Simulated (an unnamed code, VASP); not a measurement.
## MoCl6: VASP beside the unnamed code

Contents of INCAR:

```
ALGO = Normal
EDIFF = 1E-6
ENCUT = 520
GGA = CA
ISIF = 2
ISMEAR = 0
LASPH = T
LCHARG = T
LELF = T
LREAL = F
LVHAR = T
LWAVE = F
NBANDS = 37
NELM = 60
PREC = Accurate
SIGMA = 0.01
```

KPOINTS

```
k-points
0
Gamma
  3 3 3
```

File POSCAR:

```
MoCl6
1.0
    6.1734760000      0.0000000000      0.0000000000
   -3.0867380000      5.3463870000      0.0000000000
    0.0000000000      0.0000000000      5.6659190000
Mo Cl
1 6
Direct
    0.0000000000      0.0000000000      0.5000000000
    0.3036070000      0.3036070000      0.2662880000
    0.0000000000      0.6963930000      0.2662880000
    0.6991986330      0.0056112661      0.2662880000
    0.0000000000      0.3036070000      0.7337120000
    0.3036070000      0.0000000000      0.7337120000
    0.6963930000      0.6963930000      0.7337120000
```

Input for the unnamed code:

```yaml
crystal:
  lattice:
    - [6.173476, 0.0, 0.0]
    - [-3.086738, 5.346387, 0.0]
    - [0.0, 0.0, 5.665919]
  atoms:
    - { symbol: Mo, position: [0.0, 0.0, 0.5] }
    - { symbol: Cl, position: [0.303607, 0.303607, 0.266288] }
    - { symbol: Cl, position: [-3.324516641361962e-18, 0.696393, 0.266288] }
    - { symbol: Cl, position: [0.699198633037788, 0.005611266075575898, 0.266288] }
    - { symbol: Cl, position: [6.106613965098482e-18, 0.303607, 0.733712] }
    - { symbol: Cl, position: [0.303607, 0.0, 0.733712] }
    - { symbol: Cl, position: [0.696393, 0.696393, 0.733712] }
kpoints:
  mp_grid:
    grid: [3, 3, 3]
    shift: [0.0, 0.0, 0.0]
hamiltonian:
  xc: lda
scf:
  occupations:
    method: fixed
output:
  polarization: {}
```

Alike in both runs: task single point; functional LDA; k mesh 3 × 3 × 3; no spin polarisation.

|  | VASP | unnamed code |
| --- | --- | --- |
| version | VASP 6.6.1 | unnamed code |
| potentials or method | VASP PAW LDA potentials, release 64 (Mo_sv, Cl) | plane waves, PAW |
| plane-wave cutoff (eV) | 520 | 420 |
| occupations | gaussian, width 0.01 eV | fixed |
| valence electrons in the cell | 56 | 56 |

```tsv
	VASP	unnamed code	unnamed code less VASP
gap on the k mesh at the Fermi level (eV)	0.94	0.93	-0.005
```

LDA's correlation is that of Perdew and Zunger in VASP and of Perdew and Wang (1992) in the unnamed code.
